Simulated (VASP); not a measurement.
# NaFeAs in VASP: notebook

Aim: see how the results for NaFeAs move with the level of theory and the settings. Levels: PBE, PBE+D3(BJ). Tasks: single point.

Everything below comes from runs of VASP 6.6.1. Logs are shortened: lines on timing, memory, paths and dates and some standing lists are left out, and cuts for length are marked.

### Step 1. The cell of the first run

The cell holds a slab with vacuum, 6 atoms: a = 3.815 Å, b = 3.815 Å, c = 22.980 Å, α = 90.00°, β = 90.00°, γ = 90.00°.

### Step 2. Single point, PBE

INCAR

```
SYSTEM = NaFeAs
ALGO = Normal ; DIPOL = 0.5 0.5 0.500
EDIFF = 1E-6 ; ENCUT = 520
GGA = PE ; GGA_COMPAT = .FALSE.
IDIPOL = 3 ; ISIF = 2
ISMEAR = 0 ; LASPH = .TRUE.
LCHARG = .FALSE. ; LDIPOL = .TRUE.
LREAL = .FALSE. ; LWAVE = .FALSE.
NBANDS = 29 ; NELM = 120
NELMDL = -8 ; PREC = Accurate
SIGMA = 0.05
```

KPOINTS

```
k-points
0
G
  6 6 1
  0 0 0
```

POSCAR

```
NaFeAs
1.0
    3.8150683651      0.0000000000      0.0000000000
    0.0000000000      3.8150683651      0.0000000000
    0.0000000000      0.0000000000     22.9800000000
Na As Fe
2 2 2
Direct
    0.0000000000      0.5000000000      0.3934213801
    0.5000000000      0.0000000000      0.6065786738
    0.5000000000      0.0000000000      0.4423022320
    0.0000000000      0.5000000000      0.5576977360
    0.0000000000      0.0000000000      0.4999999891
    0.5000000000      0.5000000000      0.4999999891
```

Potentials or basis: VASP PAW PBE potentials, release 64 (Na_pv, As, Fe).

Started as:

```bash
$ cat potpaw_PBE.64/Na_pv/POTCAR potpaw_PBE.64/As/POTCAR potpaw_PBE.64/Fe/POTCAR > POTCAR
$ mpirun -np 1 vasp_std > vasp.out
```

OUTCAR:

```text
SYSTEM = NaFeAs
   EDIFF = 1E-6
   ENCUT = 520
   GGA = PE
   ISIF = 2
   ISMEAR = 0
   LASPH = .TRUE.
   LREAL = .FALSE.
   NELM = 120
   NELMDL = -8
   PREC = Accurate

 ion  position               nearest neighbor table
   1  0.000  0.500  0.393-
   2  0.500  0.000  0.607-
   3  0.500  0.000  0.442-   5 2.32   6 2.32   6 2.32   5 2.32
   4  0.000  0.500  0.558-   5 2.32   6 2.32   5 2.32   6 2.32
   5  0.000  0.000  0.500-   4 2.32   4 2.32   3 2.32   3 2.32   6 2.70   6 2.70   6 2.70   6 2.70

   6  0.500  0.500  0.500-   4 2.32   4 2.32   3 2.32   3 2.32   5 2.70   5 2.70   5 2.70   5 2.70

  LATTYP: Found a simple tetragonal cell.
 ALAT       =     3.8150683651
 C/A-ratio  =     6.0234831465

  Lattice vectors:

 A1 = (   3.8150683651,   0.0000000000,   0.0000000000)
 A2 = (   0.0000000000,   3.8150683651,   0.0000000000)
 A3 = (   0.0000000000,   0.0000000000,  22.9800000000)

Analysis of symmetry for initial positions (statically):
=====================================================================
 Subroutine PRICEL returns:
 Original cell was already a primitive cell.

 Routine SETGRP: Setting up the symmetry group for a
 simple tetragonal supercell.

 Subroutine GETGRP returns: Found 16 space group operations
 (whereof  8 operations were pure point group operations)
 out of a pool of 16 trial point group operations.

The static configuration has the point symmetry D_2d.
 The point group associated with its full space group is D_4h.

Analysis of symmetry for dynamics (positions and initial velocities):
=====================================================================
 Subroutine PRICEL returns:
 Original cell was already a primitive cell.

 Routine SETGRP: Setting up the symmetry group for a
 simple tetragonal supercell.

 Subroutine GETGRP returns: Found 16 space group operations
 (whereof  8 operations were pure point group operations)
 out of a pool of 16 trial point group operations.

The dynamic configuration has the point symmetry D_2d.
 The point group associated with its full space group is D_4h.

 Subroutine INISYM returns: Found 16 space group operations
 (whereof  8 operations are pure point group operations),
 and found     1 'primitive' translations

----------------------------------------------------------------------------------------

                                     Primitive cell

  volume of cell :     334.4681

  direct lattice vectors                    reciprocal lattice vectors
     3.815068365  0.000000000  0.000000000     0.262118501  0.000000000  0.000000000
     0.000000000  3.815068365  0.000000000     0.000000000  0.262118501  0.000000000
     0.000000000  0.000000000 22.980000000     0.000000000  0.000000000  0.043516101

  length of vectors
     3.815068365  3.815068365 22.980000000     0.262118501  0.262118501  0.043516101

  position of ions in fractional coordinates (direct lattice)
     0.000000000  0.500000000  0.393421380
     0.500000000  0.000000000  0.606578674
     0.500000000  0.000000000  0.442302232
     0.000000000  0.500000000  0.557697736
     0.000000000  0.000000000  0.499999989
     0.500000000  0.500000000  0.499999989

  ion indices of the primitive-cell ions
   primitive index   ion index
                 1           1
                 2           2
                 3           3
                 4           4
                 5           5
                 6           6

----------------------------------------------------------------------------------------

 KPOINTS: k-points

Automatic generation of k-mesh.
 Grid dimensions read from file:
 generate k-points for:    6    6    1

 Generating k-lattice:

  Cartesian coordinates                     Fractional coordinates (reciprocal lattice)
     0.043686417  0.000000000  0.000000000     0.166666667  0.000000000  0.000000000
     0.000000000  0.043686417  0.000000000     0.000000000  0.166666667  0.000000000
     0.000000000  0.000000000  0.043516101     0.000000000  0.000000000  1.000000000

  Length of vectors
     0.043686417  0.043686417  0.043516101

  Shift w.r.t. Gamma in fractional coordinates (k-lattice)
     0.000000000  0.000000000  0.000000000

 Subroutine IBZKPT returns following result:
 ===========================================

 Found     10 irreducible k-points:

 Following reciprocal coordinates:
            Coordinates               Weight
  0.000000  0.000000  0.000000      1.000000
  0.166667  0.000000  0.000000      4.000000
  0.333333  0.000000  0.000000      4.000000
  0.500000  0.000000  0.000000      2.000000
  0.166667  0.166667  0.000000      4.000000
  0.333333  0.166667  0.000000      8.000000
  0.500000  0.166667  0.000000      4.000000
  0.333333  0.333333  0.000000      4.000000
  0.500000  0.333333  0.000000      4.000000
  0.500000  0.500000  0.000000      1.000000
   k-points           NKPTS =     10   k-points in BZ     NKDIM =     10   number of bands    NBANDS=     29
   number of dos      NEDOS =    301   number of ions     NIONS =      6
   total plane-waves  NPLWV = 141120
   dimension x,y,z NGX =    28 NGY =   28 NGZ =  180
   dimension x,y,z NGXF=    56 NGYF=   56 NGZF=  360
   ions per type =               2   2   2
   NGX,Y,Z   is equivalent  to a cutoff of  12.20, 12.20, 13.02 a.u.
   NGXF,Y,Z  is equivalent  to a cutoff of  24.40, 24.40, 26.04 a.u.
 SYSTEM =  NaFeAs
   PREC   = accura    normal or accurate (medium, high low for compatibility)
   ISTART =      0    job   : 0-new  1-cont  2-samecut
   ICHARG =      2    charge: 1-file 2-atom 10-const
   ISPIN  =      1    spin polarized calculation?
   LNONCOLLINEAR =      F non collinear calculations
   LSORBIT =      F    spin-orbit coupling
   LASPH  =      T    aspherical Exc in radial PAW
   ENCUT  =  520.0 eV  38.22 Ry    6.18 a.u.   7.09  7.09 42.73*2*pi/ulx,y,z
   NELM   =    120;   NELMIN=  2; NELMDL= -8     # of ELM steps
   EDIFF  = 0.1E-05   stopping-criterion for ELM
   LREAL  =      F    real-space projection
   EDIFFG = 0.1E-04   stopping-criterion for IOM
   NSW    =      0    number of steps for IOM
   IBRION =     -1    ionic relax: 0-MD 1-quasi-New 2-CG
   NFREE  =      0    steps in history (QN), initial steepest desc. (CG)
   ISIF   =      2    stress and relaxation
   ISYM   =      2    0-nonsym 1-usesym 2-fastsym
   POTIM  = 0.5000    time-step for ionic-motion
   TEBEG  =    0.0;   TEEND  =   0.0 temperature during run
   PSTRESS=    0.0 pullay stress
   NELECT =      40.0000    total number of electrons
   NUPDOWN=      -1.0000    fix difference up-down
   EMIN   =  10.00;   EMAX   =-10.00  energy-range for DOS
   EFERMI =   0.00;   METHOD = LEGACY
   ISMEAR =     0;   SIGMA  =   0.05  broadening in eV -4-tet -1-fermi 0-gaus
   EFERMI_NEDOS =   21; number of points for ismear=-14 and -15
   IALGO  =     38    algorithm
   IMIX   =      4    mixing-type and parameters
     AMIX     =   0.40;   BMIX     =  1.00
     AMIX_MAG =   1.60;   BMIX_MAG =  1.00
  volume/ion in A,a.u.               =      55.74       376.18
  Fermi-wavevector in a.u.,A,eV,Ry     =   0.806572  1.524201  8.851390  0.650559
  Thomas-Fermi vector in A             =   1.915030
   LORBIT       =      0    0 simple, 1 ext, 2 COOP (PROOUT), +10 PAW based schemes
   GGA     = PE    functional components
   LHFCALC =     F    Hartree Fock is set to
   AEXX    =    0.0000 exact exchange contribution
   IVDW    =     0    specifies the selected vdW correction
   LEPSILON=     F    determine dielectric tensor
   LRPA    =     F    only Hartree local field effects (RPA)
 non-spin polarized calculation
 Gauss-broadening in eV      SIGMA  =   0.05
  energy-cutoff  :      520.00
  volume of cell :      334.47
 maximum number of plane-waves:      9048
   NGX = 15   NGY = 15   NGZ = 85

 dipolmoment           0.000000      0.000000     -0.000000 electrons x Angstroem

 number of electron      39.9999967 magnetization

 dipolmoment           0.000000      0.000000      0.000010 electrons x Angstroem

 Free energy of the ion-electron system (eV)
  ---------------------------------------------------
  ext. energy  EPLUGINS =         0.00000000
  ---------------------------------------------------
  free energy    TOTEN  =       -29.73858402 eV

  energy without entropy =      -29.73457196  energy(sigma->0) =      -29.73657799

 E-fermi :  -0.0010     XC(G=0):  -3.8340

 val. band max:       -0.0420310142   @ k =   0.1667   0.0000   0.0000
 cond. band min:       0.0515033725   @ k =   0.5000   0.3333   0.0000
 fundamental gap:      0.0935343867
 Fermi energy:        -0.0009978117

 k-point     1 :       0.0000    0.0000    0.0000
  band No.  band energies     occupation
      1     -24.8735      2.00000
      2     -24.8726      2.00000
      3     -24.8521      2.00000
      4     -24.8521      2.00000
      5     -24.8520      2.00000
      6     -24.8520      2.00000
[... 21 lines left out ...]
     28       2.8877      0.00000
     29       2.9229      0.00000

 k-point     2 :       0.1667    0.0000    0.0000
  band No.  band energies     occupation
      1     -24.8729      2.00000
      2     -24.8721      2.00000
      3     -24.8571      2.00000
      4     -24.8570      2.00000
      5     -24.8516      2.00000
      6     -24.8515      2.00000
[... 21 lines left out ...]
     28       2.8461      0.00000
     29       3.3716      0.00000

 k-point     3 :       0.3333    0.0000    0.0000
  band No.  band energies     occupation
      1     -24.8717      2.00000
      2     -24.8711      2.00000
      3     -24.8669      2.00000
      4     -24.8668      2.00000
      5     -24.8505      2.00000
      6     -24.8504      2.00000
[... 21 lines left out ...]
     28       3.1853      0.00000
     29       4.1071      0.00000

 k-point     4 :       0.5000    0.0000    0.0000
  band No.  band energies     occupation
      1     -24.8720      2.00000
      2     -24.8719      2.00000
      3     -24.8707      2.00000
      4     -24.8705      2.00000
      5     -24.8500      2.00000
      6     -24.8499      2.00000
[... 21 lines left out ...]
     28       3.1685      0.00000
     29       4.4446      0.00000

 k-point     5 :       0.1667    0.1667    0.0000
  band No.  band energies     occupation
      1     -24.8723      2.00000
      2     -24.8716      2.00000
      3     -24.8568      2.00000
      4     -24.8566      2.00000
      5     -24.8561      2.00000
      6     -24.8560      2.00000
[... 21 lines left out ...]
     28       2.9816      0.00000
     29       3.8389      0.00000

 k-point     6 :       0.3333    0.1667    0.0000
  band No.  band energies     occupation
      1     -24.8711      2.00000
      2     -24.8706      2.00000
      3     -24.8661      2.00000
      4     -24.8659      2.00000
      5     -24.8551      2.00000
      6     -24.8550      2.00000
[... 21 lines left out ...]
     28       3.4797      0.00000
     29       4.3681      0.00000

 k-point     7 :       0.5000    0.1667    0.0000
  band No.  band energies     occupation
      1     -24.8711      2.00000
      2     -24.8709      2.00000
      3     -24.8702      2.00000
      4     -24.8700      2.00000
      5     -24.8545      2.00000
      6     -24.8544      2.00000
[... 21 lines left out ...]
     28       3.3120      0.00000
     29       4.6610      0.00000

 k-point     8 :       0.3333    0.3333    0.0000
  band No.  band energies     occupation
      1     -24.8699      2.00000
      2     -24.8696      2.00000
      3     -24.8647      2.00000
      4     -24.8645      2.00000
      5     -24.8641      2.00000
      6     -24.8639      2.00000
[... 21 lines left out ...]
     28       4.3277      0.00000
     29       4.3401      0.00000

 k-point     9 :       0.5000    0.3333    0.0000
  band No.  band energies     occupation
      1     -24.8692      2.00000
      2     -24.8692      2.00000
      3     -24.8689      2.00000
      4     -24.8689      2.00000
      5     -24.8635      2.00000
      6     -24.8634      2.00000
[... 21 lines left out ...]
     28       3.6232      0.00000
     29       5.2063      0.00000

 k-point    10 :       0.5000    0.5000    0.0000
  band No.  band energies     occupation
      1     -24.8686      2.00000
      2     -24.8685      2.00000
      3     -24.8681      2.00000
      4     -24.8681      2.00000
      5     -24.8678      2.00000
      6     -24.8678      2.00000
[... 21 lines left out ...]
     28       4.0226      0.00000
     29       4.5017      0.00000

------------------------ aborting loop because EDIFF is reached ----------------------------------------

 vacuum level on the upper side and lower side of the slab       (xc-potential included)        -0.227        -0.227

  FORCE on cell =-STRESS in cart. coord.  units (eV):
  Direction    XX          YY          ZZ          XY          YZ          ZX
  --------------------------------------------------------------------------------------
  -------------------------------------------------------------------------------------
  Total        1.9208730      1.9208730      0.6067211      0.0000000      0.0000000     -0.0000000
  in kB        9.2014137      9.2014137      2.9063304      0.0000000      0.0000000     -0.0000000
  external PRESSURE =       7.1030526 kB  Pullay stress =       0.0000000 kB

 VOLUME and BASIS-vectors are now :
 -----------------------------------------------------------------------------
  energy-cutoff  :      520.00
  volume of cell :      334.47
      direct lattice vectors                 reciprocal lattice vectors
     3.815068365  0.000000000  0.000000000     0.262118501  0.000000000  0.000000000
     0.000000000  3.815068365  0.000000000     0.000000000  0.262118501  0.000000000
     0.000000000  0.000000000 22.980000000     0.000000000  0.000000000  0.043516101

 POSITION                                       TOTAL-FORCE (eV/Angst)
 -----------------------------------------------------------------------------------
      0.00000      1.90753      9.04082        -0.000000      0.000000     -0.099391
      1.90753      0.00000     13.93918        -0.000000      0.000000      0.099391
      1.90753      0.00000     10.16411         0.000000      0.000000     -0.045543
      0.00000      1.90753     12.81589        -0.000000      0.000000      0.045543
      0.00000      0.00000     11.49000        -0.000000      0.000000      0.000000
      1.90753      1.90753     11.49000        -0.000000     -0.000000      0.000000
 -----------------------------------------------------------------------------------
    total drift:                                0.000000     -0.000000      0.001088

  FREE ENERGIE OF THE ION-ELECTRON SYSTEM (eV)
  ---------------------------------------------------
  free  energy   TOTEN  =       -29.7385840156 eV

  energy  without entropy=      -29.7345719622  energy(sigma->0) =      -29.73657799

 vacuum level on the upper side and lower side of the slab         1.832         1.832
```

Run time: 5.3 min. Hardware: 1 thread of Intel Xeon 8259CL, shared host; peak memory 0.41 GiB.

What came out:

| Item | Value |
| --- | --- |
| Free energy | -29.7386 eV |
| Largest force | 0.099 eV/Å |
| Band gap on the k mesh | zero (bands 20 and 21 overlap by 0.45 eV) |

Forces in eV/Å, atoms in the order of the input:
```
Na   0.000  0.000 -0.099
Na   0.000  0.000  0.099
As   0.000  0.000 -0.046
As   0.000  0.000  0.046
Fe   0.000  0.000  0.000
Fe   0.000  0.000  0.000
```

Caveat: the run has no spin polarisation.

### Step 3. Single point, PBE+D3(BJ)

INCAR

```
SYSTEM = NaFeAs
ALGO = Normal
DIPOL = 0.5 0.5 0.500
EDIFF = 1E-6
ENCUT = 520
GGA = PE
GGA_COMPAT = .FALSE.
IDIPOL = 3
ISIF = 2
ISMEAR = 0
IVDW = 12
LASPH = .TRUE.
LCHARG = .TRUE.
LDIPOL = .TRUE.
LELF = .TRUE.
LREAL = .FALSE.
LVACPOTAV = .TRUE.
LVHAR = .TRUE.
LWAVE = .FALSE.
NBANDS = 29
NELM = 120
NELMDL = -8
PREC = Accurate
SIGMA = 0.05
```

KPOINTS

```
k-points
0
G
  10 10 1
  0 0 0
```

POSCAR is that of step 2.

Potentials or basis: VASP PAW PBE potentials, release 64 (Na_pv, As, Fe).

Started as:

```bash
$ cat potpaw_PBE.64/Na_pv/POTCAR potpaw_PBE.64/As/POTCAR potpaw_PBE.64/Fe/POTCAR > POTCAR
$ mpirun -np 1 vasp_std > vasp.out
```

Wall time 11 min (1 thread of Intel Xeon 8259CL, shared host); peak memory 0.48 GiB.

It converged, with:

* Free energy: -31.2976 eV
* Largest force: 0.025 eV/Å
* Band gap on the k mesh: zero (bands 20 and 21 overlap by 0.45 eV)
* Dispersion energy per atom: -0.259 eV

Forces in eV/Å, atoms in the order of the input:
```
Na   0.000  0.000 -0.021
Na   0.000  0.000  0.021
As   0.000  0.000 -0.025
As   0.000  0.000  0.025
Fe   0.000  0.000  0.000
Fe   0.000  0.000  0.000
```

Levels at points of the mesh, in eV from the Fermi level:
| k point | band 18 | band 19 | band 20 | band 21 | band 22 | band 23 |
| --- | --- | --- | --- | --- | --- | --- |
| (0.00, 0.00, 0.00) | -0.42 | 0.11 | 0.25 | 0.25 | 0.69 | 0.84 |
| (0.50, 0.00, 0.00) | -0.96 | -0.71 | -0.71 | 0.86 | 0.86 | 2.22 |
| (0.50, 0.50, 0.00) | -1.63 | -0.53 | -0.53 | -0.20 | -0.20 | 1.10 |

Caveat: the run has no spin polarisation. Spin polarisation is off, so any magnetic state and its effect on volume and gap are missing.

### Step 4. Single point, PBE+D3(BJ)

This run uses another cell than the first one.

INCAR

```
PREC = Accurate
ENCUT = 520
EDIFF = 1E-6
ISMEAR = 0
SIGMA = 0.05
LREAL = False
LASPH = True
NELM = 120
ALGO = Normal
ISIF = 2
LWAVE = False
LCHARG = False
LDIPOL = True
IDIPOL = 3
DIPOL = 0.5 0.5 0.500
GGA = PE
IVDW = 12
NBANDS = 29
GGA_COMPAT = False
NELMDL = -8
```

KPOINTS

```
regular mesh
0
Gamma
  10 10 1
```

POSCAR

```
NaFeAs
1.0
    3.9500000000      0.0000000000      0.0000000000
    0.0000000000      3.9500000000      0.0000000000
    0.0000000000      0.0000000000     22.9800000000
Na As Fe
2 2 2
Direct
    0.0000000000      0.5000000000      0.3916449086
    0.5000000000      0.0000000000      0.6083550914
    0.5000000000      0.0000000000      0.4377719756
    0.0000000000      0.5000000000      0.5622280244
    0.0000000000      0.0000000000      0.5000000000
    0.5000000000      0.5000000000      0.5000000000
```

Started as:

```bash
$ cat potpaw_PBE.64/Na_pv/POTCAR potpaw_PBE.64/As/POTCAR potpaw_PBE.64/Fe/POTCAR > POTCAR
$ mpirun -np 1 vasp_std > vasp.out
```

Run time: 14 min. Hardware: 1 thread of Intel Xeon 8259CL, shared host; peak memory 0.52 GiB.

The run converged. Its results:

| Quantity | Value |
| --- | --- |
| Free energy | -30.9000 eV |
| Largest force | 1.482 eV/Å |
| Band gap on the k mesh | zero (bands 20 and 21 overlap by 0.38 eV) |
| Dispersion energy per atom | -0.236 eV |

Forces in eV/Å, atoms in the order of the input:
```
Na   0.000  0.000  0.251
Na   0.000  0.000 -0.251
As   0.000  0.000  1.482
As   0.000  0.000 -1.482
Fe   0.000  0.000  0.000
Fe   0.000  0.000  0.000
```

Levels at points of the mesh, in eV from the Fermi level:
| k point | band 18 | band 19 | band 20 | band 21 | band 22 | band 23 |
| --- | --- | --- | --- | --- | --- | --- |
| (0.00, 0.00, 0.00) | -0.38 | 0.11 | 0.21 | 0.21 | 0.55 | 0.70 |
| (0.50, 0.00, 0.00) | -0.81 | -0.62 | -0.62 | 0.69 | 0.69 | 1.80 |
| (0.50, 0.50, 0.00) | -1.40 | -0.44 | -0.44 | -0.16 | -0.16 | 0.92 |

Caveat: the run has no spin polarisation.

### Step 5. The runs side by side

```csv
level,cell,k mesh,gap on the mesh (eV),largest force (eV/Å)
PBE,"a = 3.815, b = 3.815, c = 22.980 Å, 6 atoms, atomic positions A",6 × 6 × 1,none,0.10
PBE+D3(BJ),"a = 3.815, b = 3.815, c = 22.980 Å, 6 atoms, atomic positions A",10 × 10 × 1,none,0.02
PBE+D3(BJ),"a = 3.950, b = 3.950, c = 22.980 Å, 6 atoms, atomic positions B",10 × 10 × 1,none,1.48
```

Alike in all rows: task single point; potentials or basis VASP PAW PBE potentials, release 64 (Na_pv, As, Fe); no spin polarisation; cutoff (eV) 520; smearing gaussian 0.05 eV.

Caveats: the run has no spin polarisation.

Absolute energies hang on the potentials; compare differences alone.

The gap in the log of VASP goes by the Fermi energy; the results here count the filled bands.